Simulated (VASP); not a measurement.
InGaN2: single point with PBEsol

The system is InGaN2.

```
In Ga N
1.0
     3.42195    0.00000    0.00000
    -1.71097    2.96350    0.00000
     0.00000    0.00000    5.55161
In Ga N
1 1 2
Direct
  0.00000 0.00000 0.99840
  0.66667 0.33333 0.49536
  0.66667 0.33333 0.14562
  0.00000 0.00000 0.60222
```

```yaml
Program: VASP 6.6.1
Task: single point
Functional: PBEsol
Potentials_or_basis: VASP PAW PBE potentials, release 64 (In_d, Ga_d, N)
Cutoff: 600 eV
k_mesh: 6 × 6 × 4
Occupations: gaussian, width 0.05 eV
Spin: no spin polarisation
```

```yaml
Pressure: -6.9 GPa
Largest_force: 0.131 eV/Å
Band_gap_on_the_k_mesh: 0.14 eV
```

Forces on the atoms (eV/Å):
```
In   0.000  0.000  0.113
Ga   0.000  0.000  0.004
N    0.000  0.000 -0.131
N    0.000  0.000  0.014
```

Stress tensor (GPa, compression positive):
```
-7.55  0.00  0.00
 0.00 -7.55  0.00
 0.00  0.00 -5.71
```

Levels at points of the mesh, in eV from the valence-band top:
| k point | band 16 | band 17 | band 18 | band 19 | band 20 | band 21 |
| --- | --- | --- | --- | --- | --- | --- |
| (0.00, 0.00, 0.00) | -0.28 | 0.00 | 0.00 | 0.14 | 2.99 | 7.29 |
| (0.50, 0.00, 0.00) | -2.55 | -2.03 | -0.84 | 3.78 | 4.64 | 5.00 |
| (0.00, 0.00, 0.50) | -0.91 | -0.26 | -0.26 | 2.35 | 3.00 | 6.32 |
| (0.50, 0.00, 0.50) | -2.05 | -1.50 | -1.44 | 3.15 | 3.65 | 6.00 |

It took 44 s on 1 thread of Intel Xeon 8481C (shared host), peak memory 0.21 GiB.

Caveat: the cell stands under tension; semilocal functionals underestimate gaps, and a narrow one can read as zero; the PAW data sets were made with another functional, which shifts forces and pressure a little; spin-orbit coupling is left out, which moves the levels of the heavy elements.
